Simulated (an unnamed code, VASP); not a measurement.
**Two plane-wave programs on C**

File INCAR:

```
PREC = Accurate
ENCUT = 520
EDIFF = 1E-7
ISMEAR = 0
SIGMA = 0.05
LREAL = F
LASPH = T
NELM = 100
ALGO = Normal
ISIF = 2
LWAVE = F
LCHARG = T
GGA = PE
IVDW = 12
LELF = T
LVHAR = T
NBANDS = 11
```

File KPOINTS:

```
Automatic mesh
0
Gamma
  15 15 15
```

The input POSCAR:

```
C
1.0
    1.2324984681      0.7115833223      3.3613878357
   -1.2324984681      0.7115833223      3.3613878357
    0.0000000000     -1.4231666447      3.3613878357
C
2
Direct
    0.1642014571      0.1642014571      0.1431217051
    0.8357985429      0.8357985429      0.8568782949
```

Input for the unnamed code:

```yaml
crystal:
  lattice:
    - [1.2324984681, 0.7115833223, 3.3613878357]
    - [-1.2324984681, 0.7115833223, 3.3613878357]
    - [0.0, -1.4231666447, 3.3613878357]
  atoms:
    - { symbol: C, position: [0.1642014571, 0.1642014571, 0.1431217051] }
    - { symbol: C, position: [0.8357985429, 0.8357985429, 0.8568782949] }
basis:
  ecutwfc: 520.0
kpoints:
  mp_grid: { grid: [15, 15, 15] }
hamiltonian:
  xc: pbe
  dispersion: d3bj
scf:
  occupations: { method: gaussian, width: 0.05 }
output:
  forces: true
  stress: true
  eigenvalues: true
```

Change from the starting cell: mode 4 frozen in at -0.095 Å and mode 6 at +0.030 Å (largest displacements).

Alike in both runs: task single point; functional PBE; dispersion D3(BJ); k mesh 15 × 15 × 15; occupations gaussian, width 0.05 eV; no spin polarisation.

```csv
,VASP,unnamed code
version,VASP 6.6.1,unnamed code
potentials or method,"VASP PAW PBE potentials, release 64 (C)","scalar-relativistic, plane waves, PAW"
plane-wave cutoff (eV),520,520
valence electrons in the cell,8,8
```

VASP gave:

| Quantity | Value |
| --- | --- |
| gap on the k mesh at the Fermi level (eV) | 0.32 |
| least direct gap on the mesh (eV) | 0.38 |
| pressure (GPa) | -0.3 |
| traceless stress, the component that is largest in VASP (GPa) | 7.83 |
| rms of the force components (eV/Å) | 2.397 |

Problem. What did the unnamed code give for the same quantities?

Solution. gap on the k mesh at the Fermi level (eV): 0.32; least direct gap on the mesh (eV): 0.38; pressure (GPa): -0.7; traceless stress, the component that is largest in VASP (GPa): 7.45; rms of the force components (eV/Å): 2.399.

Atom by atom the forces differ by 0.008 eV/Å (rms over components).

Time and hardware:

- unnamed code: 3 s of wall time on 1 thread of an AMD EPYC 9R45 (Zen 5), started by `dft run input.yaml --threads 1 --pin off --max-ram 2048MiB --backend cpu --events-out ev --progress --plain --runs-dir out`.

Each time is that of a single run on a shared host, so it is rough. A run may also have computed things that aren't shown. The unnamed code was a development build. These times show the scale of the cost.
